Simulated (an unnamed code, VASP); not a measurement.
# CaF2 in VASP and in the unnamed code

```
Ca F
1.0
     3.74710    0.00000    0.00000
     0.00000    3.74710    0.00000
     0.00000    0.00000    2.97431
Ca F
1 2
Cartesian
  0.0000 0.0000 1.4872
  0.0000 1.8735 0.0000
  1.8735 0.0000 0.0000
```

Change from the starting cell: strain -0.0150 x Voigt [0, 0, 1, 0, 0, 0], atoms carried along.

Alike in both runs: task single point; functional PBE; k mesh 6 × 6 × 8; occupations gaussian, width 0.05 eV; no spin polarisation.

|  | VASP | unnamed code |
| --- | --- | --- |
| version | VASP 6.6.1 | unnamed code |
| potentials or method | VASP PAW PBE potentials, release 64 (Ca_sv, F), cutoff 600 eV | scalar-relativistic, plane waves, PAW |
| valence electrons in the cell | 24 | 24 |

```csv
,VASP,unnamed code,unnamed code less VASP
gap on the k mesh at the Fermi level (eV),5.17,5.18,+0.010
least direct gap on the mesh (eV),5.78,5.79,+0.009
pressure (GPa),1.4,1.2,-0.15
"traceless stress, the component that is largest in VASP (GPa)",2.12,1.99,-0.128
```

With one functional, cell and mesh, what is left measures potentials, basis and numerics.

Run times:

|  | VASP | unnamed code |
| --- | --- | --- |
| wall time | not given | 4.4 s |
| run on | 1 core | 1 thread |
| processor | AMD EPYC 7R13 | AMD EPYC 7571 |
| launch command | `mpirun -np 1 vasp_std > vasp.out` | `dft run input.yaml --threads 1 --pin off --max-ram 2560MiB --backend cpu --events-out ev --progress --plain --runs-dir out` |

Each run was timed once on a shared host, so it is rough. A run may also have computed things that aren't shown. The unnamed code was a development build.
